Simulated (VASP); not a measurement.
Wanted: the native input for a VASP 6.6.1 run.

```yaml
Task: single point
Functional: PBE
Potentials_or_basis: VASP PAW PBE potentials, release 64 (Hf_pv, Si)
Cutoff: 500 eV
k_mesh: 4 × 4 × 4
Occupations: gaussian, width 0.2 eV
Spin: no spin polarisation
Dipole_correction: no
Further_INCAR_settings: ALGO = Normal; EDIFF = 1e-06; NBANDS = 30
```

The structure of Hf4Si lies in POSCAR:

```
Hf4Si
1.0
   -3.0922337173      3.0922337173      3.0922337173
    3.0922337173     -3.0922337173      3.0922337173
    3.0922337173      3.0922337173     -3.0922337173
Hf Si
4 1
Direct
    0.0000000000      0.0000000000      0.5000000000
    0.0000000000      0.5000000000      0.0000000000
    0.5000000000      0.0000000000      0.0000000000
    0.5000000000      0.5000000000      0.5000000000
    0.0000000000      0.0000000000      0.0000000000
```

The cell was generated, and may not be a known phase.

These files were run (other wordings do the same):

INCAR

```
  ALGO = Normal
  EDIFF = 1E-6
  ENCUT = 500
  GGA = PE
  GGA_COMPAT = F
  ISIF = 2
  ISMEAR = 0
  LASPH = T
  LCHARG = T
  LELF = T
  LREAL = F
  LVHAR = T
  LWAVE = F
  NBANDS = 30
  NELM = 120
  PREC = Accurate
  SIGMA = 0.2
```

KPOINTS

```
k-points
0
Gamma
  4 4 4
```

Potentials or basis: VASP PAW PBE potentials, release 64 (Hf_pv, Si).

The run is started by

```sh
$ cat potpaw_PBE.64/Hf_pv/POTCAR potpaw_PBE.64/Si/POTCAR > POTCAR
$ mpirun -np 1 vasp_std > vasp.out
```

Results of the run:

| Item | Value |
| --- | --- |
| Pressure | -0.1 GPa |
| Band gap on the k mesh | zero (bands 22 and 23 overlap by 1.73 eV) |

Caveat: spin-orbit coupling is left out, which moves the levels of the heavy elements.

Wall time 31 s on 1 thread of Intel Xeon 8481C (shared host), peak memory 0.24 GiB.
